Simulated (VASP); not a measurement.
# Sn2H3Br (C2/m) in VASP: single point with PBE

Aim: the single point of Sn2H3Br with PBE.

Everything below comes from runs of VASP 6.6.1. Logs are shortened: lines on timing, memory, paths and dates and some standing lists are left out, and cuts for length are marked.

## 1. The cell of the first run

It takes space group C2/m (No. 12, monoclinic). The conventional cell has a = 8.307 Å, b = 3.720 Å, c = 6.885 Å, α = 90.00°, β = 100.17°, γ = 90.00°. Sn (site symmetry m) has 5 H at 2.08 to 2.46 Å within 2.8 Å. H (site symmetry m) has 3 Sn at 2.08 to 2.24 Å and 5 H at 2.45 to 2.74 Å within 2.8 Å. Within 3.3 Å of H (site symmetry 2/m) lie 6 H at 2.45 to 2.74 Å and 6 Sn at 2.46 to 3.25 Å. Within 4.3 Å of Br (site symmetry 2/m) lie 6 Sn at 3.30 to 3.38 Å and 8 H at 3.42 to 3.90 Å and 2 Br at 3.72 Å.

The cell was generated, and may not be a known phase.

## 2. Single point, PBE

INCAR

```
  ALGO = Normal
  EDIFF = 1E-6
  ENCUT = 500
  GGA = PE
  GGA_COMPAT = F
  ISIF = 2
  ISMEAR = 0
  LASPH = T
  LCHARG = F
  LREAL = F
  LWAVE = F
  NBANDS = 28
  NELM = 120
  PREC = Accurate
  SIGMA = 0.15
```

KPOINTS

```
k-points
0
Gamma
  3 3 2
```

POSCAR

```
Sn2H3Br
1.0
    4.1389531928     -1.8599676535     -0.3448279969
    4.1389531928      1.8599676535     -0.3448279969
   -0.6489853392      0.0000000000      6.8548264842
Sn H Br
2 3 1
Direct
    0.3408000498      0.3408000498      0.3303304377
    0.6591999502      0.6591999502      0.6696695623
    0.2957879620      0.2957879620      0.6178616634
    0.7042120380      0.7042120380      0.3821383366
    0.0000000000      0.0000000000      0.5000000000
    0.0000000000      0.0000000000      0.0000000000
```

Potentials or basis: VASP PAW PBE potentials, release 64 (Sn_d, H, Br).

Launch:

```
$ cat potpaw_PBE.64/Sn_d/POTCAR potpaw_PBE.64/H/POTCAR potpaw_PBE.64/Br/POTCAR > POTCAR
$ mpirun -np 1 vasp_std > vasp.out
```

OUTCAR:

```text
EDIFF = 1E-6
   ENCUT = 500
   GGA = PE
   ISIF = 2
   ISMEAR = 0
   LASPH = T
   LREAL = F
   NELM = 120
   PREC = Accurate

 ion  position               nearest neighbor table
   1  0.341  0.341  0.330-   3 2.08   4 2.24   4 2.24   2 3.20   2 3.53   2 3.53
   2  0.659  0.659  0.670-   4 2.08   3 2.24   3 2.24   1 3.20   1 3.53   1 3.53
   3  0.296  0.296  0.618-   1 2.08   2 2.24   2 2.24
   4  0.704  0.704  0.382-   2 2.08   1 2.24   1 2.24
   5  0.000  0.000  0.500-
   6  0.000  0.000  0.000-

  LATTYP: Found a base centered monoclinic cell.
 ALAT       =     8.3065853104
 B/A-ratio  =     0.4478296638
 C/A-ratio  =     0.8289181720
 COS(beta)  =    -0.1765843748

  Lattice vectors:

 A1 = (   4.1389531928,  -1.8599676535,  -0.3448279969)
 A2 = (   4.1389531928,   1.8599676535,  -0.3448279969)
 A3 = (  -0.6489853392,   0.0000000000,   6.8548264842)

Analysis of symmetry for initial positions (statically):
=====================================================================
 Subroutine PRICEL returns:
 Original cell was already a primitive cell.

 Routine SETGRP: Setting up the symmetry group for a
 base centered monoclinic supercell.

 Subroutine GETGRP returns: Found  4 space group operations
 (whereof  4 operations were pure point group operations)
 out of a pool of  4 trial point group operations.

The static configuration has the point symmetry C_2h.

Analysis of symmetry for dynamics (positions and initial velocities):
=====================================================================
 Subroutine PRICEL returns:
 Original cell was already a primitive cell.

 Routine SETGRP: Setting up the symmetry group for a
 base centered monoclinic supercell.

 Subroutine GETGRP returns: Found  4 space group operations
 (whereof  4 operations were pure point group operations)
 out of a pool of  4 trial point group operations.

The dynamic configuration has the point symmetry C_2h.

 Subroutine INISYM returns: Found  4 space group operations
 (whereof  4 operations are pure point group operations),
 and found     1 'primitive' translations

----------------------------------------------------------------------------------------

                                     Primitive cell

  volume of cell :     104.7088

  direct lattice vectors                    reciprocal lattice vectors
     4.138953193 -1.859967654 -0.344827997     0.121763930 -0.268821879  0.011528082
     4.138953193  1.859967654 -0.344827997     0.121763930  0.268821879  0.011528082
    -0.648985339  0.000000000  6.854826484     0.012250525  0.000000000  0.147042440

  length of vectors
     4.550749340  4.550749340  6.885479511     0.295338034  0.295338034  0.147551871

  position of ions in fractional coordinates (direct lattice)
     0.340800050  0.340800050  0.330330438
     0.659199950  0.659199950  0.669669562
     0.295787962  0.295787962  0.617861663
     0.704212038  0.704212038  0.382138337
     1.000000000  1.000000000  0.500000000
     0.000000000  0.000000000  0.000000000

  ion indices of the primitive-cell ions
   primitive index   ion index
                 1           1
                 2           2
                 3           3
                 4           4
                 5           5
                 6           6

----------------------------------------------------------------------------------------

 KPOINTS: k-points

Automatic generation of k-mesh.
 Grid dimensions read from file:
 generate k-points for:    3    3    2

 Generating k-lattice:

  Cartesian coordinates                     Fractional coordinates (reciprocal lattice)
     0.040587977 -0.089607293  0.003842694     0.333333333 -0.000000000 -0.000000000
     0.040587977  0.089607293  0.003842694    -0.000000000  0.333333333 -0.000000000
     0.006125263  0.000000000  0.073521220    -0.000000000 -0.000000000  0.500000000

  Length of vectors
     0.098446011  0.098446011  0.073775935

  Shift w.r.t. Gamma in fractional coordinates (k-lattice)
     0.000000000  0.000000000  0.000000000

 Subroutine IBZKPT returns following result:
 ===========================================

 Found      8 irreducible k-points:

 Following reciprocal coordinates:
            Coordinates               Weight
  0.000000  0.000000  0.000000      1.000000
  0.333333  0.000000  0.000000      4.000000
  0.333333  0.333333  0.000000      2.000000
 -0.333333  0.333333  0.000000      2.000000
 -0.000000 -0.000000  0.500000      1.000000
  0.333333 -0.000000  0.500000      4.000000
  0.333333  0.333333  0.500000      2.000000
 -0.333333  0.333333  0.500000      2.000000
   k-points           NKPTS =      8   k-points in BZ     NKDIM =      8   number of bands    NBANDS=     28
   number of dos      NEDOS =    301   number of ions     NIONS =      6
   total plane-waves  NPLWV =  64800
   dimension x,y,z NGX =    36 NGY =   36 NGZ =   50
   dimension x,y,z NGXF=    72 NGYF=   72 NGZF=  100
   ions per type =               2   3   1
   NGX,Y,Z   is equivalent  to a cutoff of  13.15, 13.15, 12.07 a.u.
   NGXF,Y,Z  is equivalent  to a cutoff of  26.30, 26.30, 24.14 a.u.
 SYSTEM =  unknown system
   PREC   = accura    normal or accurate (medium, high low for compatibility)
   ISTART =      0    job   : 0-new  1-cont  2-samecut
   ICHARG =      2    charge: 1-file 2-atom 10-const
   ISPIN  =      1    spin polarized calculation?
   LNONCOLLINEAR =      F non collinear calculations
   LSORBIT =      F    spin-orbit coupling
   LASPH  =      T    aspherical Exc in radial PAW
   ENCUT  =  500.0 eV  36.75 Ry    6.06 a.u.   8.30  8.30 12.55*2*pi/ulx,y,z
   NELM   =    120;   NELMIN=  2; NELMDL= -5     # of ELM steps
   EDIFF  = 0.1E-05   stopping-criterion for ELM
   LREAL  =      F    real-space projection
   EDIFFG = 0.1E-04   stopping-criterion for IOM
   NSW    =      0    number of steps for IOM
   IBRION =     -1    ionic relax: 0-MD 1-quasi-New 2-CG
   NFREE  =      0    steps in history (QN), initial steepest desc. (CG)
   ISIF   =      2    stress and relaxation
   ISYM   =      2    0-nonsym 1-usesym 2-fastsym
   POTIM  = 0.5000    time-step for ionic-motion
   TEBEG  =    0.0;   TEEND  =   0.0 temperature during run
   PSTRESS=    0.0 pullay stress
   NELECT =      38.0000    total number of electrons
   NUPDOWN=      -1.0000    fix difference up-down
   EMIN   =  10.00;   EMAX   =-10.00  energy-range for DOS
   EFERMI =   0.00;   METHOD = LEGACY
   ISMEAR =     0;   SIGMA  =   0.15  broadening in eV -4-tet -1-fermi 0-gaus
   EFERMI_NEDOS =   21; number of points for ismear=-14 and -15
   IALGO  =     38    algorithm
   IMIX   =      4    mixing-type and parameters
     AMIX     =   0.40;   BMIX     =  1.00
     AMIX_MAG =   1.60;   BMIX_MAG =  1.00
  volume/ion in A,a.u.               =      17.45       117.77
  Fermi-wavevector in a.u.,A,eV,Ry     =   1.167728  2.206686 18.552745  1.363588
  Thomas-Fermi vector in A             =   2.304224
   LORBIT       =      0    0 simple, 1 ext, 2 COOP (PROOUT), +10 PAW based schemes
   GGA     = PE    functional components
   LHFCALC =     F    Hartree Fock is set to
   AEXX    =    0.0000 exact exchange contribution
   IVDW    =     0    specifies the selected vdW correction
   LEPSILON=     F    determine dielectric tensor
   LRPA    =     F    only Hartree local field effects (RPA)
 non-spin polarized calculation
 Gauss-broadening in eV      SIGMA  =   0.15
  energy-cutoff  :      500.00
  volume of cell :      104.71
 maximum number of plane-waves:      2664
 NGX is ok and might be reduce to    36

 number of electron      38.0000002 magnetization

 Free energy of the ion-electron system (eV)
  ---------------------------------------------------
  ext. energy  EPLUGINS =         0.00000000
  ---------------------------------------------------
  free energy    TOTEN  =       -18.32099968 eV

  energy without entropy =      -18.30580907  energy(sigma->0) =      -18.31340437

 E-fermi :   4.5431     XC(G=0):  -9.2270

 val. band max:        4.0040259547   @ k =   0.3333   0.3333   0.0000
 cond. band min:       4.6153808824   @ k =   0.3333  -0.0000   0.5000
 fundamental gap:      0.6113549277
 Fermi energy:         4.5431348766

 k-point     1 :       0.0000    0.0000    0.0000
  band No.  band energies     occupation
      1     -17.3591      2.00000
      2     -17.3033      2.00000
      3     -17.2875      2.00000
      4     -17.2826      2.00000
      5     -17.2744      2.00000
      6     -17.2693      2.00000
[... 20 lines left out ...]
     27      10.9032      0.00000
     28      11.4541      0.00000

 k-point     2 :       0.3333    0.0000    0.0000
  band No.  band energies     occupation
      1     -17.3398      2.00000
      2     -17.3076      2.00000
      3     -17.2909      2.00000
      4     -17.2808      2.00000
      5     -17.2598      2.00000
      6     -17.2506      2.00000
[... 20 lines left out ...]
     27      12.0714      0.00000
     28      12.7413      0.00000

 k-point     3 :       0.3333    0.3333    0.0000
  band No.  band energies     occupation
      1     -17.3504      2.00000
      2     -17.2942      2.00000
      3     -17.2794      2.00000
      4     -17.2740      2.00000
      5     -17.2639      2.00000
      6     -17.2632      2.00000
[... 20 lines left out ...]
     27      12.4090      0.00000
     28      13.2741      0.00000

 k-point     4 :      -0.3333    0.3333    0.0000
  band No.  band energies     occupation
      1     -17.3302      2.00000
      2     -17.3013      2.00000
      3     -17.2881      2.00000
      4     -17.2782      2.00000
      5     -17.2666      2.00000
      6     -17.2468      2.00000
[... 20 lines left out ...]
     27      13.5739      0.00000
     28      13.7311      0.00000

 k-point     5 :      -0.0000   -0.0000    0.5000
  band No.  band energies     occupation
      1     -17.3596      2.00000
      2     -17.3035      2.00000
      3     -17.2883      2.00000
      4     -17.2828      2.00000
      5     -17.2745      2.00000
      6     -17.2692      2.00000
[... 20 lines left out ...]
     27      12.0285      0.00000
     28      12.9110      0.00000

 k-point     6 :       0.3333   -0.0000    0.5000
  band No.  band energies     occupation
      1     -17.3399      2.00000
      2     -17.3073      2.00000
      3     -17.2913      2.00000
      4     -17.2811      2.00000
      5     -17.2596      2.00000
      6     -17.2503      2.00000
[... 20 lines left out ...]
     27      11.5225      0.00000
     28      12.8561      0.00000

 k-point     7 :       0.3333    0.3333    0.5000
  band No.  band energies     occupation
      1     -17.3504      2.00000
      2     -17.2945      2.00000
      3     -17.2794      2.00000
      4     -17.2731      2.00000
      5     -17.2644      2.00000
      6     -17.2630      2.00000
[... 20 lines left out ...]
     27      12.1133      0.00000
     28      13.4306      0.00000

 k-point     8 :      -0.3333    0.3333    0.5000
  band No.  band energies     occupation
      1     -17.3286      2.00000
      2     -17.3010      2.00000
      3     -17.2879      2.00000
      4     -17.2780      2.00000
      5     -17.2664      2.00000
      6     -17.2473      2.00000
[... 20 lines left out ...]
     27      12.4704      0.00000
     28      12.9086      0.00000

------------------------ aborting loop because EDIFF is reached ----------------------------------------

  FORCE on cell =-STRESS in cart. coord.  units (eV):
  Direction    XX          YY          ZZ          XY          YZ          ZX
  --------------------------------------------------------------------------------------
  -------------------------------------------------------------------------------------
  Total       -0.0022522      0.2151585     -0.3220139      0.0000000      0.0000000     -0.1157531
  in kB       -0.0344615      3.2921973     -4.9272211      0.0000000      0.0000000     -1.7711692
  external PRESSURE =      -0.5564951 kB  Pullay stress =       0.0000000 kB

 VOLUME and BASIS-vectors are now :
 -----------------------------------------------------------------------------
  energy-cutoff  :      500.00
  volume of cell :      104.71
      direct lattice vectors                 reciprocal lattice vectors
     4.138953193 -1.859967654 -0.344827997     0.121763930 -0.268821879  0.011528082
     4.138953193  1.859967654 -0.344827997     0.121763930  0.268821879  0.011528082
    -0.648985339  0.000000000  6.854826484     0.012250525  0.000000000  0.147042440

 POSITION                                       TOTAL-FORCE (eV/Angst)
 -----------------------------------------------------------------------------------
      2.60673      0.00000      2.02932        -0.028058     -0.000000      0.016888
      5.02219      0.00000      4.13585         0.028058     -0.000000     -0.016888
      2.04752      0.00000      4.03134        -0.005159     -0.000000     -0.050513
      5.58140      0.00000      2.13383         0.005159     -0.000000      0.050513
     -0.32449      0.00000      3.42741         0.000000      0.000000     -0.000000
      0.00000      0.00000      0.00000         0.000000     -0.000000      0.000000
 -----------------------------------------------------------------------------------
    total drift:                                0.000000      0.000000     -0.000000

  FREE ENERGIE OF THE ION-ELECTRON SYSTEM (eV)
  ---------------------------------------------------
  free  energy   TOTEN  =       -18.3209996813 eV

  energy  without entropy=      -18.3058090675  energy(sigma->0) =      -18.31340437
```

It took 38 s on 1 thread of Intel Xeon 8481C, shared host; peak memory 0.24 GiB.

What came out:

```
Free energy            : -18.3210 eV
Pressure               : -0.1 GPa
Largest force          : 0.051 eV/Å
Band gap on the k mesh : zero (bands 19 and 20 overlap by 0.18 eV)
```

Forces in eV/Å, atoms in the order of the input:
```
Sn  -0.028  0.000  0.017
Sn   0.028  0.000 -0.017
H   -0.005  0.000 -0.051
H    0.005  0.000  0.051
H    0.000  0.000  0.000
Br   0.000  0.000  0.000
```

Stress tensor (GPa, compression positive):
```
 0.00  0.00 -0.18
 0.00  0.33  0.00
-0.18  0.00 -0.49
```

Levels at points of the mesh, in eV from the Fermi level:
| k point | band 17 | band 18 | band 19 | band 20 | band 21 | band 22 |
| --- | --- | --- | --- | --- | --- | --- |
| (0.00, 0.00, 0.00) | -1.73 | -1.72 | -1.52 | 2.43 | 2.77 | 3.36 |
| (0.00, 0.00, 0.50) | -1.71 | -1.63 | 0.26 | 2.29 | 2.43 | 2.83 |

Caveat: the k points lie up to 0.62 Å⁻¹ apart; semilocal functionals underestimate gaps, and a narrow one can read as zero; spin-orbit coupling is left out, which moves the levels of the heavy elements.

The gap in the log of VASP goes by the Fermi energy; the results here count the filled bands.